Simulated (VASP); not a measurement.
Crystal: Pt.

```
CELL_PARAMETERS angstrom
0.00000 1.96134 1.96134
1.96134 0.00000 1.96134
1.96134 1.96134 0.00000
ATOMIC_POSITIONS crystal
Pt 0.00000 0.00000 0.00000
```

```yaml
Program: VASP 6.6.1
Task: relaxation of cell and atoms
Functional: LDA
Potentials_or_basis: VASP PAW LDA potentials, release 64 (Pt)
Cutoff: 500 eV
k_mesh: 19 × 19 × 19
Occupations: fermi-dirac, width 0.05 eV
Spin: no spin polarisation
```

At the start: pressure -5.7 GPa; volume 15.09 Å³/atom.

**Question.** Where does the relaxation end?

**Answer.** Over 4 steps the energy falls by 5.3 meV/atom and the volume is 14.80 Å³/atom (-1.9 %); space group Fm-3m (No. 225, to 0.1 Å) before and after.

Step by step:
```tsv
step	energy change (eV)	largest force (eV/Å)	pressure (GPa)	volume (Å³)
1	0.0000	0.0000	-5.70	15.09
2	0.0475	0.0000	21.23	13.95
3	-0.0053	0.0000	-0.15	14.80
4	-0.0053	0.0000	-0.02	14.80
```

Final structure:
```yaml
crystal:
  lattice:
    - [0.00000, 1.94857, 1.94857]
    - [1.94857, 0.00000, 1.94857]
    - [1.94857, 1.94857, 0.00000]
  atoms:
    - { symbol: Pt, position: [0.00000, 0.00000, 0.00000] }
```

The LDA cell relaxation behind this needed 53 s on one MPI rank of Intel Xeon 8481C. Launch command: `mpirun -np 1 vasp_std > vasp.out`. The host was shared, so the time is rough.
